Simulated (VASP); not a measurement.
Si3B5, 8 atoms in the cell. The structure is cubic, space group F-43m (No. 216). Conventional cell: a = 8.026 Å, b = 8.026 Å, c = 8.026 Å, α = 90.00°, β = 90.00°, γ = 90.00°. Si (site symmetry -43m) has 18 B at 3.36 to 4.01 Å and 8 Si at 3.48 Å within 4.4 Å. Within 2.5 Å of Si (site symmetry -43m) lie 4 B at 1.91 Å. Si (site symmetry -43m) has 16 B at 3.30 to 3.48 Å and 10 Si at 3.48 to 4.01 Å within 4.3 Å. B (site symmetry 3m) has 1 B at 1.57 Å and 1 Si at 1.91 Å within 2.1 Å. Within 2.1 Å of B (site symmetry -43m) lie 4 B at 1.57 Å. The cell was generated, and may not be a known phase.

* Program: VASP 6.6.1
* Task: single point
* Functional: PBE
* Potentials or basis: VASP PAW PBE potentials, release 64 (Si, B)
* Cutoff: 500 eV
* k mesh: 4 × 4 × 4
* Occupations: gaussian, width 0.2 eV
* Spin: no spin polarisation
* Dipole correction: no
* Further INCAR settings: ALGO = Normal; EDIFF = 1e-06; NBANDS = 24

Potentials or basis: VASP PAW PBE potentials, release 64 (Si, B).

Command:

```sh
$ cat potpaw_PBE.64/Si/POTCAR potpaw_PBE.64/B/POTCAR > POTCAR
$ mpirun -np 1 vasp_std > vasp.out
```

Hardware: 1 thread of Intel Xeon 8481C, with other jobs on the host.

Estimate the wall time of this run.

Run time: 29 s on 1 thread of Intel Xeon 8481C, with other jobs on the host, peak memory 0.25 GiB. Counts: scf iterations 14, k points 8.
